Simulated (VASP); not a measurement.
# SiGe (P6_3mc) in VASP: further runs

The runs below take SiGe through single point, with r2SCAN.

Everything below comes from runs of VASP 6.6.1. Logs are shortened: lines on timing, memory, paths and dates and some standing lists are left out, and cuts for length are marked.

## (1) The cell of the first run

It takes space group P6_3mc (No. 186, hexagonal). The conventional cell has a = 3.826 Å, b = 3.826 Å, c = 6.490 Å, α = 90.00°, β = 90.00°, γ = 120.00°. Within 3.1 Å of Si (site symmetry 3m) lie 4 Ge at 2.36 to 2.40 Å. Within 3.1 Å of Ge (site symmetry 3m) lie 4 Si at 2.36 to 2.40 Å.

## (2) Single point, r2SCAN (biaxial strain in the a-b plane: -2.0 %, then relaxed in part)

File POSCAR:

```
SiGe
1.0
    3.8262900910      0.0000000000      0.0000000000
   -1.9131450455      3.3136644211      0.0000000000
    0.0000000000      0.0000000000      6.4898197162
Si Ge
2 2
Direct
    0.6666666667      0.3333333333      0.8727782858
    0.3333333333      0.6666666667      0.3727782858
    0.6666666667      0.3333333333      0.5022207142
    0.3333333333      0.6666666667      0.0022207142
```

File INCAR.step1:

```
PREC = Accurate
ENCUT = 520
ISMEAR = 0
SIGMA = 0.02
LREAL = False
LASPH = True
NELM = 80
NBANDS = 26
GGA = PE
ALGO = Normal
EDIFF = 1E-4
LWAVE = True
LCHARG = False
```

File INCAR.step2:

```
PREC = Accurate
ENCUT = 520
EDIFF = 1E-6
ISMEAR = 0
SIGMA = 0.02
LREAL = False
LASPH = True
NELM = 80
ALGO = Normal
ISIF = 2
LWAVE = False
LCHARG = True
METAGGA = R2SCAN
LMIXTAU = True
LELF = True
LVHAR = True
NBANDS = 26
ISTART = 1
```

File KPOINTS:

```
Automatic mesh
0
Gamma
  12 12 4
```

Potentials or basis: VASP PAW PBE potentials, release 64 (Si, Ge_d).

Started as:

```sh
$ cat potpaw_PBE.64/Si/POTCAR potpaw_PBE.64/Ge_d/POTCAR > POTCAR
$ cp INCAR.step1 INCAR
$ mpirun -np 1 vasp_std > vasp.out
$ cp INCAR.step2 INCAR
$ mpirun -np 1 vasp_std > vasp.out
```

OUTCAR:

```text
PREC = Accurate
   ENCUT = 520
   EDIFF = 1E-6
   ISMEAR = 0
   LREAL = False
   LASPH = True
   NELM = 80
   ISIF = 2
   METAGGA = R2SCAN
   ISTART = 1

 ion  position               nearest neighbor table
   1  0.667  0.333  0.873-   4 2.36   4 2.36   4 2.36   3 2.40
   2  0.333  0.667  0.373-   3 2.36   3 2.36   3 2.36   4 2.40
   3  0.667  0.333  0.502-   2 2.36   2 2.36   2 2.36   1 2.40
   4  0.333  0.667  0.002-   1 2.36   1 2.36   1 2.36   2 2.40

  LATTYP: Found a hexagonal cell.
 ALAT       =     3.8262900910
 C/A-ratio  =     1.6961128304

  Lattice vectors:

 A1 = (   3.8262900910,   0.0000000000,   0.0000000000)
 A2 = (  -1.9131450455,   3.3136644211,   0.0000000000)
 A3 = (   0.0000000000,   0.0000000000,   6.4898197162)

Analysis of symmetry for initial positions (statically):
=====================================================================
 Subroutine PRICEL returns:
 Original cell was already a primitive cell.

 Routine SETGRP: Setting up the symmetry group for a
 hexagonal supercell.

 Subroutine GETGRP returns: Found 12 space group operations
 (whereof  6 operations were pure point group operations)
 out of a pool of 24 trial point group operations.

The static configuration has the point symmetry C_3v.
 The point group associated with its full space group is C_6v.

Analysis of symmetry for dynamics (positions and initial velocities):
=====================================================================
 Subroutine PRICEL returns:
 Original cell was already a primitive cell.

 Routine SETGRP: Setting up the symmetry group for a
 hexagonal supercell.

 Subroutine GETGRP returns: Found 12 space group operations
 (whereof  6 operations were pure point group operations)
 out of a pool of 24 trial point group operations.

The dynamic configuration has the point symmetry C_3v.
 The point group associated with its full space group is C_6v.

 Subroutine INISYM returns: Found 12 space group operations
 (whereof  6 operations are pure point group operations),
 and found     1 'primitive' translations

----------------------------------------------------------------------------------------

                                     Primitive cell

  volume of cell :      82.2847

  direct lattice vectors                    reciprocal lattice vectors
     3.826290091  0.000000000  0.000000000     0.261349761  0.150890355  0.000000000
    -1.913145046  3.313664421  0.000000000     0.000000000  0.301780709  0.000000000
     0.000000000  0.000000000  6.489819716     0.000000000  0.000000000  0.154087485

  length of vectors
     3.826290091  3.826290091  6.489819716     0.301780709  0.301780709  0.154087485

  position of ions in fractional coordinates (direct lattice)
     0.666666667  0.333333333  0.872778286
     0.333333333  0.666666667  0.372778286
     0.666666667  0.333333333  0.502220714
     0.333333333  0.666666667  0.002220714

  ion indices of the primitive-cell ions
   primitive index   ion index
                 1           1
                 2           2
                 3           3
                 4           4

----------------------------------------------------------------------------------------

 KPOINTS: Automatic mesh

Automatic generation of k-mesh.
 Grid dimensions read from file:
 generate k-points for:   12   12    4

 Generating k-lattice:

  Cartesian coordinates                     Fractional coordinates (reciprocal lattice)
     0.021779147  0.012574196  0.000000000     0.083333333  0.000000000  0.000000000
     0.000000000  0.025148392  0.000000000     0.000000000  0.083333333  0.000000000
     0.000000000  0.000000000  0.038521871     0.000000000  0.000000000  0.250000000

  Length of vectors
     0.025148392  0.025148392  0.038521871

  Shift w.r.t. Gamma in fractional coordinates (k-lattice)
     0.000000000  0.000000000  0.000000000

 Subroutine IBZKPT returns following result:
 ===========================================

 Found     57 irreducible k-points:

 Following reciprocal coordinates:
            Coordinates               Weight
  0.000000  0.000000  0.000000      1.000000
  0.083333 -0.000000  0.000000      6.000000
  0.166667 -0.000000  0.000000      6.000000
  0.250000  0.000000  0.000000      6.000000
  0.333333 -0.000000  0.000000      6.000000
  0.416667 -0.000000  0.000000      6.000000
[... 16 lines left out ...]
  0.250000  0.000000  0.250000     12.000000
  0.333333 -0.000000  0.250000     12.000000
 [... further k-points ...]
   k-points           NKPTS =     57   k-points in BZ     NKDIM =     57   number of bands    NBANDS=     26
   number of dos      NEDOS =    301   number of ions     NIONS =      4
   total plane-waves  NPLWV =  37632
   dimension x,y,z NGX =    28 NGY =   28 NGZ =   48
   dimension x,y,z NGXF=    56 NGYF=   56 NGZF=   96
   ions per type =               2   2
   NGX,Y,Z   is equivalent  to a cutoff of  12.17, 12.17, 12.30 a.u.
   NGXF,Y,Z  is equivalent  to a cutoff of  24.33, 24.33, 24.59 a.u.
 SYSTEM =  unknown system
   PREC   = accura    normal or accurate (medium, high low for compatibility)
   ISTART =      1    job   : 0-new  1-cont  2-samecut
   ICHARG =      0    charge: 1-file 2-atom 10-const
   ISPIN  =      1    spin polarized calculation?
   LNONCOLLINEAR =      F non collinear calculations
   LSORBIT =      F    spin-orbit coupling
   LASPH  =      T    aspherical Exc in radial PAW
   ENCUT  =  520.0 eV  38.22 Ry    6.18 a.u.   7.11  7.11 12.07*2*pi/ulx,y,z
   NELM   =     80;   NELMIN=  2; NELMDL=  0     # of ELM steps
   EDIFF  = 0.1E-05   stopping-criterion for ELM
   LREAL  =      F    real-space projection
   EDIFFG = 0.1E-04   stopping-criterion for IOM
   NSW    =      0    number of steps for IOM
   IBRION =     -1    ionic relax: 0-MD 1-quasi-New 2-CG
   NFREE  =      0    steps in history (QN), initial steepest desc. (CG)
   ISIF   =      2    stress and relaxation
   ISYM   =      2    0-nonsym 1-usesym 2-fastsym
   POTIM  = 0.5000    time-step for ionic-motion
   TEBEG  =    0.0;   TEEND  =   0.0 temperature during run
   PSTRESS=    0.0 pullay stress
   NELECT =      36.0000    total number of electrons
   NUPDOWN=      -1.0000    fix difference up-down
   EMIN   =  10.00;   EMAX   =-10.00  energy-range for DOS
   EFERMI =   0.00;   METHOD = LEGACY
   ISMEAR =     0;   SIGMA  =   0.02  broadening in eV -4-tet -1-fermi 0-gaus
   EFERMI_NEDOS =   21; number of points for ismear=-14 and -15
   IALGO  =     38    algorithm
   IMIX   =      4    mixing-type and parameters
     AMIX     =   0.40;   BMIX     =  1.00
     AMIX_MAG =   1.60;   BMIX_MAG =  1.00
  volume/ion in A,a.u.               =      20.57       138.82
  Fermi-wavevector in a.u.,A,eV,Ry     =   1.242804  2.348559 21.015039  1.544562
  Thomas-Fermi vector in A             =   2.377143
   LORBIT       =      0    0 simple, 1 ext, 2 COOP (PROOUT), +10 PAW based schemes
   METAGGA = R2SCAN    functional components
   LHFCALC =     F    Hartree Fock is set to
   AEXX    =    0.0000 exact exchange contribution
   IVDW    =     0    specifies the selected vdW correction
   LEPSILON=     F    determine dielectric tensor
   LRPA    =     F    only Hartree local field effects (RPA)
 non-spin polarized calculation
 Gauss-broadening in eV      SIGMA  =   0.02
  energy-cutoff  :      520.00
  volume of cell :       82.28
 maximum number of plane-waves:      2231
   NGX = 15   NGY = 15   NGZ = 25

 number of electron      36.0000009 magnetization

 Free energy of the ion-electron system (eV)
  ---------------------------------------------------
  ext. energy  EPLUGINS =         0.00000000
  ---------------------------------------------------
  free energy    TOTEN  =       -45.12795063 eV

  energy without entropy =      -45.12795063  energy(sigma->0) =      -45.12795063

 E-fermi :   6.0410     XC(G=0): -10.5393

 val. band max:        5.9186152338   @ k =   0.0000   0.0000   0.0000
 cond. band min:       6.6047747131   @ k =   0.3333  -0.0000   0.2500
 fundamental gap:      0.6861594794
 Fermi energy:         6.0410250590

 k-point     1 :       0.0000    0.0000    0.0000
  band No.  band energies     occupation
      1     -19.4229      2.00000
      2     -19.4221      2.00000
      3     -19.4190      2.00000
      4     -19.4189      2.00000
      5     -19.4154      2.00000
      6     -19.4154      2.00000
[... 18 lines left out ...]
     25      10.5052      0.00000
     26      12.9114      0.00000

 k-point     2 :       0.0833   -0.0000    0.0000
  band No.  band energies     occupation
      1     -19.4224      2.00000
      2     -19.4222      2.00000
      3     -19.4192      2.00000
      4     -19.4185      2.00000
      5     -19.4151      2.00000
      6     -19.4148      2.00000
[... 18 lines left out ...]
     25      10.8572      0.00000
     26      12.2760      0.00000

 k-point     3 :       0.1667   -0.0000    0.0000
  band No.  band energies     occupation
      1     -19.4231      2.00000
      2     -19.4209      2.00000
      3     -19.4197      2.00000
      4     -19.4172      2.00000
      5     -19.4140      2.00000
      6     -19.4132      2.00000
[... 18 lines left out ...]
     25      11.7696      0.00000
     26      11.8288      0.00000

 k-point     4 :       0.2500    0.0000    0.0000
  band No.  band energies     occupation
      1     -19.4245      2.00000
      2     -19.4206      2.00000
      3     -19.4189      2.00000
      4     -19.4158      2.00000
      5     -19.4122      2.00000
      6     -19.4112      2.00000
[... 18 lines left out ...]
     25      12.9933      0.00000
     26      13.0258      0.00000

 k-point     5 :       0.3333   -0.0000    0.0000
  band No.  band energies     occupation
      1     -19.4260      2.00000
      2     -19.4216      2.00000
      3     -19.4170      2.00000
      4     -19.4145      2.00000
      5     -19.4102      2.00000
      6     -19.4093      2.00000
[... 18 lines left out ...]
     25      13.1851      0.00000
     26      13.9012      0.00000

 k-point     6 :       0.4167   -0.0000    0.0000
  band No.  band energies     occupation
      1     -19.4271      2.00000
      2     -19.4224      2.00000
      3     -19.4156      2.00000
      4     -19.4138      2.00000
      5     -19.4088      2.00000
      6     -19.4080      2.00000
[... 427 lines left out ...]
 k-point    21 :       0.0833   -0.0000    0.2500
  band No.  band energies     occupation
      1     -19.4225      2.00000
      2     -19.4223      2.00000
      3     -19.4185      2.00000
      4     -19.4179      2.00000
      5     -19.4156      2.00000
      6     -19.4153      2.00000
[... 18 lines left out ...]
     25      10.4316      0.00000
     26      12.9871      0.00000

 k-point    22 :       0.1667   -0.0000    0.2500
  band No.  band energies     occupation
      1     -19.4231      2.00000
      2     -19.4220      2.00000
      3     -19.4181      2.00000
      4     -19.4167      2.00000
      5     -19.4146      2.00000
      6     -19.4138      2.00000
[... 18 lines left out ...]
     25      11.4302      0.00000
     26      12.3309      0.00000

 k-point    23 :       0.2500    0.0000    0.2500
  band No.  band energies     occupation
      1     -19.4244      2.00000
      2     -19.4223      2.00000
      3     -19.4169      2.00000
      4     -19.4151      2.00000
      5     -19.4128      2.00000
      6     -19.4118      2.00000
[... 18 lines left out ...]
     25      12.4592      0.00000
     26      12.6941      0.00000

 k-point    24 :       0.3333   -0.0000    0.2500
  band No.  band energies     occupation
      1     -19.4258      2.00000
      2     -19.4231      2.00000
      3     -19.4152      2.00000
      4     -19.4137      2.00000
      5     -19.4109      2.00000
      6     -19.4100      2.00000
[... 18 lines left out ...]
     25      13.5644      0.00000
     26      14.0116      0.00000

 [... further k-points ...]

------------------------ aborting loop because EDIFF is reached ----------------------------------------

  FORCE on cell =-STRESS in cart. coord.  units (eV):
  Direction    XX          YY          ZZ          XY          YZ          ZX
  --------------------------------------------------------------------------------------
  -------------------------------------------------------------------------------------
  Total        2.3806046      2.3806046     -0.0338639      0.0000000     -0.0000000     -0.0000000
  in kB       46.3531014     46.3531014     -0.6593681      0.0000000     -0.0000000     -0.0000000
  external PRESSURE =      30.6822782 kB  Pullay stress =       0.0000000 kB

 VOLUME and BASIS-vectors are now :
 -----------------------------------------------------------------------------
  energy-cutoff  :      520.00
  volume of cell :       82.28
      direct lattice vectors                 reciprocal lattice vectors
     3.826290091  0.000000000  0.000000000     0.261349761  0.150890355  0.000000000
    -1.913145046  3.313664421  0.000000000     0.000000000  0.301780709  0.000000000
     0.000000000  0.000000000  6.489819716     0.000000000  0.000000000  0.154087485

 POSITION                                       TOTAL-FORCE (eV/Angst)
 -----------------------------------------------------------------------------------
      1.91315      1.10455      5.66417         0.000000      0.000000     -0.000903
     -0.00000      2.20911      2.41926         0.000000     -0.000000     -0.000903
      1.91315      1.10455      3.25932         0.000000      0.000000      0.000903
     -0.00000      2.20911      0.01441        -0.000000      0.000000      0.000903
 -----------------------------------------------------------------------------------
    total drift:                               -0.000000     -0.000000      0.003565

  FREE ENERGIE OF THE ION-ELECTRON SYSTEM (eV)
  ---------------------------------------------------
  free  energy   TOTEN  =       -45.1279506311 eV

  energy  without entropy=      -45.1279506311  energy(sigma->0) =      -45.12795063
```

Wall time 3.7 min (1 thread of Intel Xeon Platinum 8488C (Sapphire Rapids), shared host); peak memory 0.26 GiB.

Results:

```
Free energy            : -45.1280 eV
Pressure               : 3.1 GPa
Band gap on the k mesh : 0.69 eV (least direct gap 1.15 eV)
```

Caveat: the cell differs from its parent crystal (biaxial strain in the a-b plane: -2.0 %, then relaxed in part); the cell stands under pressure; semilocal functionals underestimate gaps, and a narrow one can read as zero; the PAW data sets were made with another functional, which shifts forces and pressure a little. A k mesh can miss the band edges.

## (3) Single point, r2SCAN (biaxial strain in the a-b plane: -2.0 %)

File POSCAR:

```
SiGe
1.0
    3.8262900910      0.0000000000      0.0000000000
   -1.9131450455      3.3136644211      0.0000000000
    0.0000000000      0.0000000000      6.5311238216
Si Ge
2 2
Direct
    0.6666666667      0.3333333333      0.8736556936
    0.3333333333      0.6666666667      0.3736556936
    0.6666666667      0.3333333333      0.5013433064
    0.3333333333      0.6666666667      0.0013433064
```

File INCAR.step1:

```
PREC = Accurate
ENCUT = 520
ISMEAR = 0
SIGMA = 0.02
LREAL = F
LASPH = T
NELM = 100
NBANDS = 26
GGA = PE
ALGO = Normal
EDIFF = 1E-4
LWAVE = T
LCHARG = F
```

File INCAR.step2:

```
PREC = Accurate
ENCUT = 520
EDIFF = 1E-7
ISMEAR = 0
SIGMA = 0.02
LREAL = F
LASPH = T
NELM = 100
ALGO = Normal
ISIF = 2
LWAVE = F
LCHARG = F
METAGGA = R2SCAN
LMIXTAU = T
NBANDS = 26
ISTART = 1
```

File KPOINTS:

```
regular mesh
0
Gamma
  12 12 4
```

Potentials or basis: VASP PAW PBE potentials, release 64 (Si, Ge_d).

Started as:

```sh
$ cat potpaw_PBE.64/Si/POTCAR potpaw_PBE.64/Ge_d/POTCAR > POTCAR
$ cp INCAR.step1 INCAR
$ mpirun -np 1 vasp_std > vasp.out
$ cp INCAR.step2 INCAR
$ mpirun -np 1 vasp_std > vasp.out
```

It took 4.6 min on 1 thread of Intel Xeon Platinum 8488C (Sapphire Rapids), shared host; peak memory 0.26 GiB.

Results (log left out):

```
Free energy            : -45.1225 eV
Pressure               : 2.6 GPa
Largest force          : 0.198 eV/Å
Band gap on the k mesh : 0.72 eV (least direct gap 1.22 eV)
```

Forces in eV/Å, atoms in the order of the input:
```
Si   0.000  0.000 -0.198
Si   0.000  0.000 -0.198
Ge   0.000  0.000  0.198
Ge   0.000  0.000  0.198
```

Stress tensor (GPa, compression positive):
```
 4.79  0.00  0.00
 0.00  4.79  0.00
 0.00  0.00 -1.89
```

Levels at points of the mesh, in eV from the valence-band top:
```
           k point  band 16  band 17  band 18  band 19  band 20  band 21
(0.00, 0.00, 0.00)    -0.51     0.00     0.00     1.22     1.58     2.36
(0.50, 0.00, 0.00)    -3.33    -3.22    -1.72     0.75     2.31     3.36
(0.00, 0.00, 0.50)    -0.94    -0.94    -0.94     1.95     1.95     3.41
(0.50, 0.00, 0.50)    -2.94    -2.68    -2.68     0.84     0.84     1.98
```

Caveat: the cell differs from its parent crystal (biaxial strain in the a-b plane: -2.0 %); the stress differs along the axes, from -2 to 5 GPa; semilocal functionals underestimate gaps, and a narrow one can read as zero; the PAW data sets were made with another functional, which shifts forces and pressure a little. A k mesh can miss the band edges.

## (4) Single point, r2SCAN (biaxial strain in the a-b plane: -1.0 %, then relaxed in part)

File POSCAR:

```
SiGe
1.0
    3.8653338675      0.0000000000      0.0000000000
   -1.9326669337      3.3474773233      0.0000000000
    0.0000000000      0.0000000000      6.4708892850
Si Ge
2 2
Direct
    0.6666666667      0.3333333333      0.8736556936
    0.3333333333      0.6666666667      0.3736556936
    0.6666666667      0.3333333333      0.5013433064
    0.3333333333      0.6666666667      0.0013433064
```

INCAR.step1: that of step 3 with these lines changed.

```diff
@@ -6,3 +6,3 @@
 LASPH = T
-NELM = 100
+NELM = 60
 NBANDS = 26
```

INCAR.step2: that of step 3 with these lines changed.

```diff
@@ -7,3 +7,3 @@
 LASPH = T
-NELM = 100
+NELM = 60
 ALGO = Normal
```

File KPOINTS:

```
Automatic mesh
0
Gamma
  12 12 4
```

Started as:

```sh
$ cat potpaw_PBE.64/Si/POTCAR potpaw_PBE.64/Ge_d/POTCAR > POTCAR
$ cp INCAR.step1 INCAR
$ mpirun -np 1 vasp_std > vasp.out
$ cp INCAR.step2 INCAR
$ mpirun -np 1 vasp_std > vasp.out
```

It took 6.1 min on 1 thread of Intel Xeon Platinum 8488C (Sapphire Rapids), shared host; peak memory 0.27 GiB.

Results (log left out):

```yaml
Free_energy: -45.1645 eV
Pressure: 1.5 GPa
Band_gap_on_the_k_mesh: 0.68 eV (least direct gap 0.97 eV)
```

Stress tensor (GPa, compression positive):
```
 2.21  0.00  0.00
 0.00  2.21  0.00
 0.00  0.00 -0.05
```

Levels at points of the mesh, in eV from the valence-band top:
```
           k point  band 15  band 16  band 17  band 18  band 19  band 20  band 21  band 22
(0.00, 0.00, 0.00)    -1.64    -0.46     0.00     0.00     0.97     1.84     2.25     2.25
(0.50, 0.00, 0.00)    -5.05    -3.35    -3.21    -1.66     0.68     2.33     3.43     3.57
(0.00, 0.00, 0.50)    -1.00    -1.00    -1.00    -1.00     1.74     1.74     3.35     3.35
(0.50, 0.00, 0.50)    -2.85    -2.85    -2.68    -2.68     0.88     0.88     2.04     2.04
```

Caveat: the cell differs from its parent crystal (biaxial strain in the a-b plane: -1.0 %, then relaxed in part); semilocal functionals underestimate gaps, and a narrow one can read as zero; the PAW data sets were made with another functional, which shifts forces and pressure a little. A k mesh can miss the band edges.

## (5) Summary

```tsv
cell	gap on the mesh (eV)	pressure (GPa)
a = 3.826, b = 3.826, c = 6.490 Å, angles 90.0, 90.0, 120.0°, 4 atoms, atomic positions A	0.69	3.1
a = 3.826, b = 3.826, c = 6.531 Å, angles 90.0, 90.0, 120.0°, 4 atoms, atomic positions B	0.72	2.6
a = 3.865, b = 3.865, c = 6.471 Å, angles 90.0, 90.0, 120.0°, 4 atoms, atomic positions B	0.68	1.5
```

Alike in all rows: task single point; level r2SCAN; potentials or basis VASP PAW PBE potentials, release 64 (Si, Ge_d); no spin polarisation; k mesh 12 × 12 × 4; cutoff (eV) 520; smearing gaussian 0.02 eV.

Caveats: semilocal functionals underestimate gaps, and a narrow one can read as zero; the PAW data sets were made with another functional, which shifts forces and pressure a little; the cell stands under pressure (at least some runs); the stress differs along the axes, from -2 to 5 GPa (at least some runs).

Absolute energies hang on the potentials; compare differences alone.
